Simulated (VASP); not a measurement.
A run of VASP 6.6.1 is set up as follows.

Contents of POSCAR:

```
Se
1.0
   14.0000000000      0.0000000000      0.0000000000
    0.0000000000     14.4000000000      0.0000000000
    0.0000000000      0.0000000000     14.8000000000
Se
1
Direct
    0.5000000000      0.5000000000      0.5000000000
```

Contents of INCAR.step1:

```
SYSTEM = Se
PREC = Accurate
ENCUT = 520
EDIFF = 1E-5
ISMEAR = -1
SIGMA = 0.01
LREAL = .FALSE.
LASPH = .TRUE.
NELM = 150
ALGO = Normal
ISIF = 2
LWAVE = .TRUE.
ISPIN = 2
MAGMOM = 2
LORBIT = 11
NBANDS = 13
GGA = PE
ISYM = 0
```

INCAR.step2

```
SYSTEM = Se
PREC = Accurate
ENCUT = 520
EDIFF = 1E-6
ISMEAR = -1
SIGMA = 0.01
LREAL = .FALSE.
LASPH = .TRUE.
NELM = 150
ALGO = Normal
ISIF = 2
LWAVE = .FALSE.
LCHARG = .TRUE.
ISPIN = 2
MAGMOM = 2
LORBIT = 11
GGA = PE
LHFCALC = .TRUE.
HFSCREEN = 0.2079
PRECFOCK = Normal
LELF = .TRUE.
LVHAR = .TRUE.
NBANDS = 13
ISTART = 1
ISYM = 0
```

Contents of KPOINTS:

```
Automatic mesh
0
G
  1 1 1
  0 0 0
```

Potentials or basis: VASP PAW PBE potentials, release 64 (Se).

Run with:

```bash
$ cat potpaw_PBE.64/Se/POTCAR > POTCAR
$ cp INCAR.step1 INCAR
$ mpirun -np 1 vasp_gam > vasp.out
$ cp INCAR.step2 INCAR
$ mpirun -np 1 vasp_gam > vasp.out
```

(1) Predict the site moments.

(2) Estimate the band gap on the k mesh.

## Answers

(1) Se +1.13 μB.

(2) 1.89 eV.

The HSE06 single point behind this needed 33 min on one MPI rank of AMD EPYC 7R13 (Zen 3). The host was shared with other jobs, which can slow a run.
